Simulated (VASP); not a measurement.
Here is a VASP 6.6.1 calculation.

Contents of INCAR:

```
SYSTEM = I
PREC = Accurate
ENCUT = 400
EDIFF = 1E-6
ISMEAR = 0
SIGMA = 0.1
LREAL = .False.
LASPH = .True.
NELM = 120
ALGO = Normal
ISIF = 2
LWAVE = .False.
LCHARG = .False.
LDIPOL = .True.
IDIPOL = 3
DIPOL = 0.5 0.5 0.294
GGA = PE
NBANDS = 10
GGA_COMPAT = .False.
NELMDL = -8
```

KPOINTS

```
Automatic mesh
0
Gamma
  6 6 1
  0 0 0
```

The input POSCAR:

```
I
1.0
    2.2920886008     -2.2920886008      0.0000000000
    2.2920886008      2.2920886008      0.0000000000
    0.0000000000      0.0000000000     23.8000000000
I
1
Direct
    0.0000000000      0.0000000000      0.2941176471
```

Potentials or basis: VASP PAW PBE potentials, release 64 (I).

Run with:

```console
$ cat potpaw_PBE.64/I/POTCAR > POTCAR
$ mpirun -np 1 vasp_std > vasp.out
```

(1) Predict the band gap on the k mesh.

Results:

(1) zero (an odd number of electrons rules out a gap without spin polarisation).

Caveat: spin-orbit coupling is left out, which moves the levels of the heavy elements; an odd number of electrons without spin polarisation forces a metal; a magnetic or distorted state may lie lower.

Time and hardware: the PBE single point behind this took 32 s of wall time on one MPI rank of Intel Xeon 8481C. The host was shared with other jobs, which can slow a run.
